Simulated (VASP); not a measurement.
Runs of VASP 6.6.1 on Pb. The structure is that of space group Fm-3m (No. 225), or close to it. The cells are those of the table. 

| cell | k mesh | smearing | gap on the mesh (eV) | pressure (GPa) |
| --- | --- | --- | --- | --- |
| a = 3.489 Å, angles 60.0°, 1 atom | 16 × 16 × 16 | fermi-dirac 0.15 eV | none | -0.1 |
| a = 3.454 Å, angles 60.0°, 1 atom | 14 × 14 × 14 | gaussian 0.1 eV | none | 1.5 |
| a = 3.489 Å, angles 60.0°, 1 atom | 14 × 14 × 14 | gaussian 0.1 eV | none | -0.1 |
| a = 3.381 Å, angles 60.0°, 1 atom | 14 × 14 × 14 | gaussian 0.1 eV | none | (a) |
| a = 3.524 Å, angles 60.0°, 1 atom | 14 × 14 × 14 | gaussian 0.1 eV | none | -1.4 |

Alike in all rows: task single point; level PBEsol; potentials or basis VASP PAW PBE potentials, release 64 (Pb_d); no spin polarisation; cutoff (eV) 500.

Task: Estimate the missing entries.

Result: (a) 5.6.

Caveats: the PAW data sets were made with another functional, which shifts forces and pressure a little; spin-orbit coupling is left out, which moves the levels of the heavy elements; the cell stands under pressure (at least some runs).

A k mesh can miss the band edges, and the runs leave out spin-orbit coupling on Pb.

A gap of «none» marks levels without a gap at the run's occupations.

Run times: 5 timed runs behind this (PBEsol single point) took 22 to 54 s of wall time each (median 31 s), on one MPI rank of Intel Xeon (Emerald Rapids) or Intel Xeon 8481C. Launch command: `mpirun -np 1 vasp_std > vasp.out`. The hosts were shared with other jobs.
